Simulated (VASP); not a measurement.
NbN:

```xyz
4
Lattice="0.0000 2.1945 2.1945 4.3890 2.1945 2.1945 4.3890 4.3890 0.0000" Properties=species:S:1:pos:R:3 pbc="T T T"
Nb    2.1945    2.1945    2.1945
Nb    4.3890    4.3890    2.1945
N     0.0000    0.0000    0.0000
N     2.1945    2.1945    0.0000
```

Base run:

```yaml
Program: VASP 6.6.1
Functional: PBEsol
Potentials_or_basis: VASP PAW PBE potentials, release 64 (Nb_sv, N)
Cutoff: 600 eV
k_mesh: 9 × 9 × 9
Occupations: gaussian, width 0.05 eV
Spin: collinear spin
Starting_moments: "[2.0, 2.0, 0.0, 0.0] μB"
Hubbard_terms: Nb d U = 2.0 eV
```

Its results: pressure 2.2 GPa.

**Question.** The run is repeated on the same cell with these changes: moments at the start from [2.0, 2.0, 0.0, 0.0] to [1.0, 1.0, 0.0, 0.0]; fixed moment from none to 2 μB. What comes out?

**Answer.** Pressure 8.5 GPa; site moments Nb +0.70; N +0.08 μB.

Caveats: the PAW data sets were made with another functional, which shifts forces and pressure a little; the cell stands under pressure (at least some runs); the total moment is fixed, so each spin has its own Fermi level and the state may be an excited one (at least some runs).

Run times: two timed runs behind this (PBEsol+U single point; inputs of 4 atoms) took 13 min of wall time each, on one MPI rank of virtual AMD Turin. Launch command: `mpirun -np 1 vasp_std > vasp.out`. The hosts were shared with other jobs, which can slow a run.
